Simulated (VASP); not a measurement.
Write the native input for VASP 6.6.1 that does the following.

| Property | Result |
| --- | --- |
| Task | relaxation of cell and atoms |
| Functional | r2SCAN |
| Dispersion | rVV10 |
| Potentials or basis | VASP PAW PBE potentials, release 64 (Hf_pv, O) |
| Cutoff | 660 eV |
| k mesh | 8 × 8 × 8 |
| Occupations | gaussian, width 0.02 eV |
| Spin | no spin polarisation |
| Dipole correction | no |
| Further INCAR settings | ALGO = Normal; EDIFF = 1e-07; IBRION = 2; EDIFFG = -0.002; NSW = 100; ISIF = 3 |

Crystal: HfO2.

```
Hf O
1.0
     0.00000    2.51608    2.51608
     2.51608    0.00000    2.51608
     2.51608    2.51608    0.00000
Hf O
1 2
Direct
  0.00000 0.00000 0.00000
  0.75000 0.75000 0.75000
  0.25000 0.25000 0.25000
```

One way to write it, as run:

POSCAR

```
HfO2
1.0
    0.0000000000      2.5160796100      2.5160796100
    2.5160796100      0.0000000000      2.5160796100
    2.5160796100      2.5160796100      0.0000000000
Hf O
1 2
Direct
    0.0000000000      0.0000000000      0.0000000000
    0.7500000000      0.7500000000      0.7500000000
    0.2500000000      0.2500000000      0.2500000000
```

INCAR.step1

```
  ALGO = Normal
  EDIFF = 1E-5
  EDIFFG = -0.005
  ENCUT = 660
  GGA = PE
  GGA_COMPAT = False
  IBRION = 2
  ISIF = 3
  ISMEAR = 0
  LASPH = True
  LCHARG = False
  LREAL = False
  LWAVE = True
  NELM = 120
  NELMIN = 4
  NSW = 100
  PREC = Accurate
  SIGMA = 0.02
```

INCAR.step2

```
  ALGO = Normal
  BPARAM = 11.95
  CPARAM = 0.0093
  EDIFF = 1E-7
  EDIFFG = -0.002
  ENCUT = 660
  GGA_COMPAT = False
  IBRION = 2
  ISIF = 3
  ISMEAR = 0
  ISTART = 1
  IVDW_NL = 2
  LASPH = True
  LCHARG = False
  LMIXTAU = True
  LREAL = False
  LUSE_VDW = True
  LWAVE = False
  METAGGA = R2SCAN
  NELM = 120
  NELMIN = 4
  NSW = 100
  PREC = Accurate
  SIGMA = 0.02
```

KPOINTS

```
k-points
0
Gamma
  8 8 8
```

Potentials or basis: VASP PAW PBE potentials, release 64 (Hf_pv, O).

Run with:

```console
$ cat potpaw_PBE.64/Hf_pv/POTCAR potpaw_PBE.64/O/POTCAR > POTCAR
$ cp INCAR.step1 INCAR
$ mpirun -np 1 vasp_std > vasp.out
$ cp INCAR.step2 INCAR
$ mpirun -np 1 vasp_std > vasp.out
```

Results of the run:

The relaxed volume is 10.56 Å³/atom, the relaxed cell is a = 3.552 Å, b = 3.552 Å, c = 3.552 Å, α = 60.00°, β = 60.00°, γ = 60.00° and the space group after relaxing (to 0.1 Å) is Fm-3m (No. 225). The energy gained by relaxing is 0.3 meV/atom, the ionic steps are 4 and the pressure after relaxing is 0.0 GPa. The band gap on the k mesh is 4.34 eV.

Caveat: the PAW data sets were made with another functional, which shifts forces and pressure a little; spin-orbit coupling is left out, which moves the levels of the heavy elements.

Wall time 10 min on 1 thread of Intel Xeon 8481C (shared host), peak memory 0.29 GiB.
